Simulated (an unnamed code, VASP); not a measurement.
GaAs in VASP and in the unnamed code

```
Ga As
1.0
     0.00000    2.76912    2.95357
     2.76912    0.00000    2.95357
     2.76912    2.76912    0.00000
Ga As
1 1
Direct
  0.00000 0.00000 0.00000
  0.25000 0.25000 0.25000
```

Change from the starting cell: strained cell.

Alike in both runs: functional PBE; k mesh 10 × 10 × 10; occupations gaussian, width 0.02 eV; no spin polarisation.

The unnamed code relaxed the structure, and its values are those at the end. VASP's run is a single point on that final structure, the one shown.

```csv
,VASP,unnamed code
version,VASP 6.6.1,unnamed code
potentials or method,"VASP PAW PBE potentials, release 64 (Ga_d, As)","scalar-relativistic, plane waves, PAW"
plane-wave cutoff (eV),500,420
valence electrons in the cell,18,28
```

|  | VASP | unnamed code | unnamed code less VASP |
| --- | --- | --- | --- |
| gap on the k mesh at the Fermi level (eV) | 0.33 | 0.33 | -0.004 |
| least direct gap on the mesh (eV) | 0.33 | 0.33 | -0.004 |
| pressure (GPa) | 3.2 | 3.0 | -0.17 |

The functional is the same, so the differences come from potentials, cutoffs and numerics. VASP's potentials hold 18 valence electrons a cell and the unnamed code's 28, so a difference there can come from the potentials and not from the codes. The unnamed code's warnings: stress scf threshold loose.

Time and hardware:

|  | VASP | unnamed code |
| --- | --- | --- |
| wall time | not given | 1.8 s |
| run on | 1 core | 4 threads |
| processor | Intel Xeon 8259CL | Intel Xeon 6975P-C (Granite Rapids) |
| launch command | `mpirun -np 1 vasp_std > vasp.out` | `dft run input.yaml --threads 4 --pin off --max-ram 8192MiB --backend cpu --events-out ev --progress --plain --runs-dir out` |

Each time is that of a single run on a host shared with other jobs, which can slow it. The unnamed code's time covers its whole relaxation. The unnamed code was a development build.
